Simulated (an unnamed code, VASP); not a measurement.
# One calculation of H, two programs

File INCAR:

```
PREC = Accurate
ENCUT = 1000
EDIFF = 1E-8
ISMEAR = -1
SIGMA = 0.05
LREAL = F
LASPH = T
NELM = 120
ALGO = Normal
ISIF = 2
LWAVE = F
LCHARG = F
GGA = PE
LEFG = T
NBANDS = 8
GGA_COMPAT = F
```

KPOINTS

```
Automatic mesh
0
Gamma
  17 17 9
```

Contents of POSCAR:

```
H
1.0
    1.9322960424      0.0000000000      0.0000000000
   -0.9661480212      1.6734174604      0.0000000000
    0.0000000000      0.0000000000      1.9047121369
H
2
Direct
    0.3621939311      0.6877940905      0.2500000000
    0.6666666667      0.3333333333      0.7500000000
```

Input for the unnamed code:

```yaml
crystal:
  lattice:
    - [1.9322960424, 0.0, 0.0]
    - [-0.9661480212, 1.6734174604, 0.0]
    - [0.0, 0.0, 1.9047121369]
  atoms:
    - { symbol: H, position: [0.3621939311, 0.6877940905, 0.25] }
    - { symbol: H, position: [0.6666666667, 0.3333333333, 0.75] }
kpoints:
  mp_grid: { grid: [17, 17, 9] }
scf:
  occupations: { method: fermi_dirac, width: 0.05 }
hamiltonian:
  xc: pbe
  pseudopotentials: { kind: paw }
output:
  forces: true
  stress: true
  eigenvalues: true
  efg: { contact_densities: true }
```

Alike in both runs: task electric field gradients; functional PBE; k mesh 17 × 17 × 9; occupations fermi-dirac, width 0.05 eV; no spin polarisation.

|  | VASP | unnamed code |
| --- | --- | --- |
| version | VASP 6.6.1 | unnamed code |
| potentials or method | VASP PAW PBE potentials, release 64 (H_h) | PAW with the unnamed code's default frozen-core files, scalar-relativistic |
| plane-wave cutoff (eV) | 1000 | 420 |
| valence electrons in the cell | 2 | 2 |

```csv
,VASP,unnamed code,unnamed code less VASP
rms of the force components (eV/Å),0.159,0.160,+0.0005
size of Vzz on the site where it differs most (V/Å²),0.2,0.2,0.00
```

Atom by atom the forces differ by 0.001 eV/Å (rms over components). With one functional, cell and mesh, what is left measures potentials, basis and numerics.

The k mesh is coarse, so the values compare programs but aren't converged.
